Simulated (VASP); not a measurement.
The system is Pd.

```
CELL_PARAMETERS angstrom
4.90084 0.00000 0.00000
0.00000 4.90084 0.00000
0.00000 0.00000 4.90084
ATOMIC_POSITIONS crystal
Pd 0.00000 0.00000 0.00000
Pd 0.50000 0.50000 0.50000
Pd 0.25000 0.00000 0.50000
Pd 0.75000 0.00000 0.50000
Pd 0.50000 0.25000 0.00000
Pd 0.50000 0.75000 0.00000
Pd 0.00000 0.50000 0.25000
Pd 0.00000 0.50000 0.75000
```

* Program: VASP 6.6.1
* Task: relaxation of cell and atoms
* Functional: PBE
* Potentials or basis: VASP PAW PBE potentials, release 64 (Pd_sv_GW)
* Cutoff: 630 eV
* k mesh: 5 × 5 × 5
* Occupations: fermi-dirac, width 0.1 eV
* Spin: no spin polarisation

At the start: pressure 12.9 GPa; volume 14.71 Å³/atom.

Where does the relaxation end?

Over 4 steps the energy falls by 36.9 meV/atom and the volume is 15.69 Å³/atom (+6.7 %); space group Pm-3n (No. 223, to 0.1 Å) before and after.

The path:
```csv
step,energy change (eV),largest force (eV/Å),pressure (GPa),volume (Å³)
1,0.0000,0.0000,12.89,117.71
2,0.3301,0.0000,-13.36,139.04
3,-0.2947,0.0000,-0.32,125.77
4,-0.2950,0.0000,-0.02,125.56
```

Final structure:
```
Pd
1.0
     5.00742    0.00000    0.00000
     0.00000    5.00742    0.00000
     0.00000    0.00000    5.00742
Pd
8
Direct
  0.00000 0.00000 0.00000
  0.50000 0.50000 0.50000
  0.25000 0.00000 0.50000
  0.75000 0.00000 0.50000
  0.50000 0.25000 0.00000
  0.50000 0.75000 0.00000
  0.00000 0.50000 0.25000
  0.00000 0.50000 0.75000
```

Time and hardware: the PBE cell relaxation behind this (8 atoms in its input) needed 17 min of wall time on one MPI rank of Intel Xeon Platinum 8259CL (Skylake/Cascade Lake). Command: `mpirun -np 1 vasp_std > vasp.out`. The host was shared with other jobs.
